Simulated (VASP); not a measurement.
Al2Cu:

```
Al Cu
1.0
     6.04994    0.00000    0.00000
     0.00000    6.04994    0.00000
     0.00000    0.00000    4.88659
Al Cu
8 4
Direct
  0.15881 0.34119 0.00000
  0.65881 0.84119 0.50000
  0.15881 0.65881 0.50000
  0.65881 0.15881 0.00000
  0.34119 0.84119 0.00000
  0.84119 0.34119 0.50000
  0.34119 0.15881 0.50000
  0.84119 0.65881 0.00000
  0.00000 0.00000 0.75000
  0.50000 0.50000 0.25000
  0.00000 0.00000 0.25000
  0.50000 0.50000 0.75000
```

Base run:

```yaml
Program: VASP 6.6.1
Functional: PBEsol
Potentials_or_basis: VASP PAW PBE potentials, release 64 (Al, Cu)
Cutoff: 600 eV
k_mesh: 3 × 3 × 4
Occupations: methfessel-paxton, width 0.1 eV
Spin: no spin polarisation
```

Its results: band gap on the k mesh zero (bands 34 and 35 overlap by 1.17 eV); pressure -2.7 GPa; largest force 0.079 eV/Å.

**Question.** The run is repeated on the same cell with these changes: functional from PBEsol to LDA; potentials or basis from VASP PAW PBE potentials, release 64 (Al, Cu) to VASP PAW LDA potentials, release 64 (Al, Cu). What comes out?

**Answer.** Band gap on the k mesh zero (bands 34 and 35 overlap by 1.15 eV); pressure -5.6 GPa; largest force 0.119 eV/Å.

Caveats: the PAW data sets were made with another functional, which shifts forces and pressure a little (at least some runs); the cell stands under tension (at least some runs).

Wall times with 12 atoms in the input: LDA single point, 1.9 min; PBEsol single point, 2 min. They ran on one MPI rank of Intel Xeon (Emerald Rapids). Launch command: `mpirun -np 1 vasp_std > vasp.out`. Each time covers all that its run computed. The hosts were shared, so the times are rough.
